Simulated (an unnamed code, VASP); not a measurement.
W: VASP beside the unnamed code

```xyz
8
Lattice="5.4346 0.0000 0.0000 0.0000 5.4346 0.0000 0.0000 0.0000 5.0320" Properties=species:S:1:pos:R:3 pbc="T T T"
W     0.0000    0.0000    0.0000
W     2.7173    2.7173    2.5160
W     0.0000    2.7173    1.2580
W     0.0000    2.7173    3.7740
W     1.3587    0.0000    2.5160
W     4.0760    0.0000    2.5160
W     2.7173    4.0760    0.0000
W     2.7173    1.3587    0.0000
```

Change from the starting cell: strain +0.080 along x and y, +0.000 along z, atoms carried along.

Alike in both runs: task single point; functional PBEsol; k mesh 8 × 8 × 8; occupations gaussian, width 0.15 eV; no spin polarisation.

|  | VASP | unnamed code |
| --- | --- | --- |
| version | VASP 6.6.1 | unnamed code |
| potentials or method | VASP PAW PBE potentials, release 64 (W_sv) | scalar-relativistic, plane waves, PAW |
| plane-wave cutoff (eV) | 520 | 420 |
| valence electrons in the cell | 112 | 112 |

The unnamed code gave:

* gap on the k mesh at the Fermi level (eV): none
* pressure (GPa): -33.6
* traceless stress, the component that is largest in VASP (GPa): 14.41
* rms of the force components (eV/Å): 0.021

Task: Estimate VASP's values.

Result: gap on the k mesh at the Fermi level (eV): none; pressure (GPa): -33.4; traceless stress, the component that is largest in VASP (GPa): 14.61; rms of the force components (eV/Å): 0.020.

VASP's potentials were made for PBE, not for PBEsol. Atom by atom the forces differ by 0.001 eV/Å (rms over components). A gap of «none» marks a metal or a gap that the smearing closes. Both programs put the cell under strong tension, so it lies far from rest at this level.

Neither program's run includes spin-orbit coupling. Noted on VASP's run: the cell as given lies far from equilibrium.

How long it took:

|  | VASP | unnamed code |
| --- | --- | --- |
| wall time | not given | 16 s |
| run on | 1 core | 2 threads |
| processor | Intel Xeon 6975P-C (Granite Rapids) | Arm Neoverse V2 |
| launch command | `mpirun -np 1 vasp_std > vasp.out` | `dft run input.yaml --threads 2 --pin off --max-ram 5120MiB --backend cpu --events-out ev --progress --plain --runs-dir out` |

Each time is that of a single run on a host shared with other jobs, which can slow it. A run may also have computed things that aren't shown. The unnamed code was a development build.
